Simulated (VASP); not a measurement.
A run of VASP 6.6.1 is set up as follows.

INCAR

```
PREC = Accurate
ENCUT = 520
EDIFF = 1E-7
ISMEAR = -1
SIGMA = 0.05
LREAL = Auto
LASPH = True
NELM = 120
ALGO = Normal
ISIF = 2
LWAVE = False
LCHARG = False
GGA = PS
IBRION = 2
NSW = 100
EDIFFG = -0.03
NELECT = 250.0
ISYM = -1
GGA_COMPAT = False
NELMIN = 4
```

The input KPOINTS:

```
explicit points
1
Reciprocal
  0.25000000   0.25000000   0.25000000 1
```

POSCAR

```
Si31C32
1.0
    8.7137060000      0.0000000000      0.0000000000
    0.0000000000      8.7137060000      0.0000000000
    0.0000000000      0.0000000000      8.7137060000
Si C
31 32
Direct
    0.9983030000      0.0029520000      0.0015420000
    0.0004390000      0.9984370000      0.5052010000
    0.9976880000      0.5010110000      0.9991740000
    0.0034050000      0.5006910000      0.5004920000
    0.5037010000      0.0015150000      0.0046240000
    0.4996250000      0.9968120000      0.4978600000
    0.5022470000      0.4964160000      0.9975030000
    0.2507360000      0.2515880000      0.0000250000
    0.2475240000      0.2483980000      0.5021600000
    0.2524140000      0.7492720000      0.0009400000
    0.2488570000      0.7515460000      0.4964040000
    0.7525800000      0.2500420000      0.9978960000
    0.7519460000      0.2504970000      0.4979540000
    0.7496090000      0.7495460000      0.9964600000
    0.7540190000      0.7508940000      0.4992960000
    0.2505520000      0.9952040000      0.2565870000
    0.2498420000      0.0009340000      0.7466590000
    0.2517260000      0.5020910000      0.2470900000
    0.2478980000      0.4973200000      0.7473560000
    0.7498540000      0.9985110000      0.2547350000
    0.7483770000      0.0033680000      0.7481070000
    0.7500790000      0.4990470000      0.2521410000
    0.7489120000      0.5038460000      0.7537840000
    0.0027110000      0.2534990000      0.2514630000
    0.0011280000      0.2519640000      0.7500890000
    0.9971590000      0.7509350000      0.2544470000
    0.0000160000      0.7489280000      0.7472310000
    0.4984930000      0.2515330000      0.2455480000
    0.4983920000      0.2521020000      0.7504430000
    0.4997560000      0.7475260000      0.2471520000
    0.5022820000      0.7485470000      0.7473180000
    0.1246830000      0.1231600000      0.1235360000
    0.1252330000      0.1262910000      0.6256310000
    0.1238530000      0.6249530000      0.1259760000
    0.1239370000      0.6238930000      0.6279330000
    0.6246960000      0.1288810000      0.1237960000
    0.6255140000      0.1233700000      0.6274610000
    0.6276190000      0.6257240000      0.1300820000
    0.6234850000      0.6218790000      0.6229760000
    0.3762470000      0.3783990000      0.1241340000
    0.3739830000      0.3726340000      0.6222470000
    0.3772530000      0.8718860000      0.1274560000
    0.3748570000      0.8738480000      0.6244670000
    0.8724520000      0.3723470000      0.1263260000
    0.8755620000      0.3743560000      0.6256360000
    0.8722200000      0.8755720000      0.1274750000
    0.8755880000      0.8723690000      0.6245630000
    0.3713160000      0.1218760000      0.3778040000
    0.3714140000      0.1254640000      0.8783540000
    0.3739690000      0.6226020000      0.3791300000
    0.3789230000      0.6270980000      0.8762380000
    0.8761610000      0.1252640000      0.3769750000
    0.8743340000      0.1215770000      0.8761020000
    0.8775140000      0.6250360000      0.3741700000
    0.8748790000      0.6278390000      0.8785710000
    0.1260830000      0.3739650000      0.3751000000
    0.1276040000      0.3749530000      0.8724000000
    0.1268810000      0.8768730000      0.3759770000
    0.1238850000      0.8749970000      0.8756090000
    0.6238610000      0.3758490000      0.3747890000
    0.6239110000      0.3761320000      0.8803830000
    0.6313690000      0.8714830000      0.3728380000
    0.6237890000      0.8743220000      0.8735460000
```

Potentials or basis: VASP PAW PBE potentials, release 64 (Si, C).

Run with:

```sh
$ cat potpaw_PBE.64/Si/POTCAR potpaw_PBE.64/C/POTCAR > POTCAR
$ mpirun -np 1 vasp_std > vasp.out
```

**Question.** What does it give for the energy gained by relaxing?

**Answer.** 31.0 meV/atom.

Final structure:
```
Si C
1.0
     8.71371    0.00000    0.00000
     0.00000    8.71371    0.00000
     0.00000    0.00000    8.71371
Si C
31 32
Direct
  0.00015 0.99974 0.00030
  0.99973 0.99938 0.50081
  0.99978 0.50030 0.99994
  0.00045 0.49975 0.50021
  0.50068 0.99937 0.99998
  0.50010 0.00018 0.50030
  0.50003 0.49972 0.00066
  0.24995 0.24958 0.00054
  0.24892 0.24856 0.49744
  0.24902 0.74972 0.00061
  0.24968 0.75031 0.50449
  0.75014 0.24866 0.00058
  0.75061 0.24927 0.50444
  0.75035 0.74992 0.99994
  0.75207 0.75176 0.49470
  0.25001 0.99997 0.25016
  0.24903 0.99999 0.75035
  0.24900 0.49684 0.24923
  0.24959 0.50387 0.75083
  0.75011 0.00001 0.24919
  0.75033 0.99937 0.75050
  0.75064 0.50391 0.24984
  0.75207 0.49424 0.75223
  0.00028 0.24959 0.25015
  0.00038 0.24865 0.75026
  0.00049 0.74971 0.24919
  0.99979 0.74991 0.75050
  0.49730 0.24862 0.24922
  0.50424 0.24922 0.75088
  0.50422 0.75033 0.24983
  0.49460 0.75174 0.75229
  0.12512 0.12474 0.12535
  0.12418 0.12381 0.62573
  0.12430 0.62508 0.12443
  0.12436 0.62533 0.62584
  0.62554 0.12390 0.12446
  0.62572 0.12400 0.62591
  0.62568 0.62535 0.12452
  0.64324 0.64295 0.64337
  0.37508 0.37466 0.12475
  0.36176 0.36131 0.63942
  0.37395 0.87526 0.12475
  0.37489 0.87614 0.62579
  0.87563 0.37361 0.12478
  0.87647 0.37451 0.62571
  0.87531 0.87487 0.12492
  0.87509 0.87473 0.62664
  0.37508 0.12424 0.37524
  0.37394 0.12417 0.87587
  0.36185 0.63877 0.36205
  0.37483 0.62521 0.87662
  0.87557 0.12423 0.37411
  0.87525 0.12437 0.87541
  0.87643 0.62526 0.37498
  0.87514 0.62602 0.87531
  0.12449 0.37466 0.37527
  0.12457 0.37355 0.87581
  0.12462 0.87524 0.37413
  0.12474 0.87483 0.87549
  0.63919 0.36150 0.36209
  0.62557 0.37449 0.87665
  0.62554 0.87612 0.37504
  0.62647 0.87475 0.87535
```

Caveat: the cell carries a net charge on a neutralising background, which shifts energy and pressure.

The PBEsol relaxation behind this (63 atoms in its input) needed 31 min of wall time on one MPI rank of Intel Xeon Platinum 8488C (Sapphire Rapids). The host was shared with other jobs, which can slow a run.
